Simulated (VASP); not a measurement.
# Ag (I4/mmm) in VASP: a series of runs, part 2 of 2

VASP 6.6.1.

## Step 4: Single point, PBE (strain -0.015 along x and y, +0.015 along z)

The input, INCAR:

```
SYSTEM = Ag
ALGO = Fast
EDIFF = 1E-6
ENCUT = 520
GGA = PE
ISIF = 2
ISMEAR = 0
LASPH = .True.
LCHARG = .True.
LELF = .True.
LREAL = .False.
LVHAR = .True.
LWAVE = .False.
NBANDS = 12
NELM = 60
PREC = Accurate
SIGMA = 0.15
```

The input, KPOINTS:

```
k-points
0
Gamma
  20 20 20
  0 0 0
```

The input, POSCAR:

```
Ag
1.0
    0.0000000000      2.0124535000      2.0737465000
    2.0124535000      0.0000000000      2.0737465000
    2.0124535000      2.0124535000      0.0000000000
Ag
1
Direct
    0.0000000000      0.0000000000      0.0000000000
```

Potentials or basis: VASP PAW PBE potentials, release 64 (Ag).

Started as:

```console
> cat potpaw_PBE.64/Ag/POTCAR > POTCAR
> mpirun -np 1 vasp_std > vasp.out
```

OUTCAR:

```text
SYSTEM = Ag
   EDIFF = 1E-6
   ENCUT = 520
   GGA = PE
   ISIF = 2
   ISMEAR = 0
   LASPH = .True.
   LREAL = .False.
   NELM = 60
   PREC = Accurate

 ion  position               nearest neighbor table
   1  0.000  0.000  0.000-

  LATTYP: Found a body centered tetragonal cell.
 ALAT       =     2.8460390333
 C/A-ratio  =     1.4572860567

  Lattice vectors:

 A1 = (  -2.0124535000,   0.0000000000,   2.0737465000)
 A2 = (   2.0124535000,   0.0000000000,   2.0737465000)
 A3 = (   0.0000000000,   2.0124535000,  -2.0737465000)

Analysis of symmetry for initial positions (statically):
=====================================================================
 Subroutine PRICEL returns:
 Original cell was already a primitive cell.

 Routine SETGRP: Setting up the symmetry group for a
 body centered tetragonal supercell.

 Subroutine GETGRP returns: Found 16 space group operations
 (whereof 16 operations were pure point group operations)
 out of a pool of 16 trial point group operations.

The static configuration has the point symmetry D_4h.

Analysis of symmetry for dynamics (positions and initial velocities):
=====================================================================
 Subroutine PRICEL returns:
 Original cell was already a primitive cell.

 Routine SETGRP: Setting up the symmetry group for a
 body centered tetragonal supercell.

 Subroutine GETGRP returns: Found 16 space group operations
 (whereof 16 operations were pure point group operations)
 out of a pool of 16 trial point group operations.

The dynamic configuration has the point symmetry D_4h.

 Subroutine INISYM returns: Found 16 space group operations
 (whereof 16 operations are pure point group operations),
 and found     1 'primitive' translations

----------------------------------------------------------------------------------------

                                     Primitive cell

  volume of cell :      16.7972
[... 114 lines left out ...]
   AEXX    =    0.0000 exact exchange contribution
   IVDW    =     0    specifies the selected vdW correction
   LEPSILON=     F    determine dielectric tensor
   LRPA    =     F    only Hartree local field effects (RPA)
 non-spin polarized calculation
 RMM-DIIS sequential band-by-band and
 Gauss-broadening in eV      SIGMA  =   0.15
  energy-cutoff  :      520.00
  volume of cell :       16.80
 maximum number of plane-waves:       467
 NGX is ok and might be reduce to    24

 number of electron      11.0000000 magnetization

 Free energy of the ion-electron system (eV)
  ---------------------------------------------------
  ext. energy  EPLUGINS =         0.00000000
  ---------------------------------------------------
  free energy    TOTEN  =        -2.70042801 eV

  energy without entropy =       -2.69812469  energy(sigma->0) =       -2.69927635

 E-fermi :   8.6585     XC(G=0): -12.2992

 val. band max:        8.6571669243   @ k =   0.4500  -0.0000   0.3000
 cond. band min:       8.6686870183   @ k =  -0.0500   0.4000   0.3500
 fundamental gap:      0.0115200940
 Fermi energy:         8.6584647388

 k-point     1 :       0.0000    0.0000    0.0000
  band No.  band energies     occupation
      1       0.7617      2.00000
      2       3.6498      2.00000
      3       3.8464      2.00000
      4       3.8464      2.00000
      5       4.7352      2.00000
      6       4.9400      2.00000
      7      24.7101      0.00000
      8      28.0873      0.00000
      9      28.5046      0.00000
     10      28.5046      0.00000
     11      33.2047      0.00000
     12      34.3339      0.00000
[... 331 lines left out ...]
 k-point    24 :      -0.3500    0.0500    0.0000
  band No.  band energies     occupation
      1       2.2921      2.00000
      2       3.7467      2.00000
      3       3.9626      2.00000
      4       5.1681      2.00000
      5       5.2811      2.00000
      6       6.3443      2.00000
      7      15.5065      0.00000
      8      24.0584      0.00000
      9      26.3672      0.00000
     10      28.3159      0.00000
     11      31.6647      0.00000
     12      31.8773      0.00000

 [... further k-points ...]

------------------------ aborting loop because EDIFF is reached ----------------------------------------

  FORCE on cell =-STRESS in cart. coord.  units (eV):
  Direction    XX          YY          ZZ          XY          YZ          ZX
  --------------------------------------------------------------------------------------
  -------------------------------------------------------------------------------------
  Total        0.7277309      0.7277309      0.5767246      0.0000000     -0.0000000     -0.0000000
  in kB       69.4135141     69.4135141     55.0100064      0.0000000     -0.0000000     -0.0000000
  external PRESSURE =      64.6123449 kB  Pullay stress =       0.0000000 kB

 VOLUME and BASIS-vectors are now :
 -----------------------------------------------------------------------------
  energy-cutoff  :      520.00
  volume of cell :       16.80
      direct lattice vectors                 reciprocal lattice vectors
     0.000000000  2.012453500  2.073746500    -0.248452946  0.248452946  0.241109509
     2.012453500  0.000000000  2.073746500     0.248452946 -0.248452946  0.241109509
     2.012453500  2.012453500  0.000000000     0.248452946  0.248452946 -0.241109509

 POSITION                                       TOTAL-FORCE (eV/Angst)
 -----------------------------------------------------------------------------------
      0.00000      0.00000      0.00000         0.000000      0.000000      0.000000
 -----------------------------------------------------------------------------------
    total drift:                               -0.000000      0.000000     -0.000000

  FREE ENERGIE OF THE ION-ELECTRON SYSTEM (eV)
  ---------------------------------------------------
  free  energy   TOTEN  =        -2.7004280095 eV

  energy  without entropy=       -2.6981246937  energy(sigma->0) =       -2.69927635
```

stdout:

```text
POSCAR found type information on POSCAR Ag
 POSCAR found :  1 types and       1 ions
 scaLAPACK will be used
 LDA part: xc-table for (Slater+PW92), standard interpolation
 POSCAR, INCAR and KPOINTS ok, starting setup
 FFT: planning ... GRIDC
 FFT: planning ... GRID_SOFT
 FFT: planning ... GRID
 WAVECAR not read
 entering main loop
WARNING in EDDRMM: call to ZHEGV failed, returncode =   8  4     12
WARNING in EDDRMM: call to ZHEGV failed, returncode =   8  4     11
```

It took 44 s on 1 thread of Intel Xeon 6975P-C (Granite Rapids), shared host; peak memory 0.24 GiB.

Results:

```yaml
Free_energy: -2.7004 eV
Pressure: 6.5 GPa
Band_gap_on_the_k_mesh: zero (an odd number of electrons rules out a gap without spin polarisation)
```

Stress tensor (GPa, compression positive):
```
6.94 0.00 0.00
0.00 6.94 0.00
0.00 0.00 5.50
```

Levels at points of the mesh, in eV from the Fermi level:
```csv
k point,band 3,band 4,band 5,band 6,band 7,band 8,band 9,band 10
"(0.00, 0.00, 0.00)",-4.81,-4.81,-3.92,-3.72,16.05,19.43,19.85,19.85
"(0.50, 0.00, 0.00)",-4.81,-3.04,-2.96,-0.46,3.67,15.21,17.74,18.37
"(0.50, 0.50, 0.00)",-3.03,-2.80,-2.80,1.23,6.35,11.09,11.09,17.69
"(0.50, 0.00, 0.50)",-3.04,-2.86,-2.71,1.75,7.09,10.53,10.57,17.18
```

Caveat: the cell differs from its parent crystal (strain -0.015 along x and y, +0.015 along z); the cell stands under pressure.

## Step 5: The runs side by side

```tsv
cell	gap on the mesh (eV)	pressure (GPa)
a = 2.868, b = 2.868, c = 2.846 Å, angles 60.3, 60.3, 59.5°, 1 atom	none	8.3
a = 2.868, b = 2.868, c = 2.889 Å, angles 59.8, 59.8, 60.5°, 1 atom	none	6.3
a = 2.890, b = 2.890, c = 2.846 Å, angles 60.5, 60.5, 59.0°, 1 atom	none	6.5
```

Alike in all rows: task single point; level PBE; potentials or basis VASP PAW PBE potentials, release 64 (Ag); no spin polarisation; k mesh 20 × 20 × 20; cutoff (eV) 520; smearing gaussian 0.15 eV.

Caveats: the cell stands under pressure.

Absolute energies hang on the potentials; compare differences alone.

The gap in the log of VASP goes by the Fermi energy; the results here count the filled bands.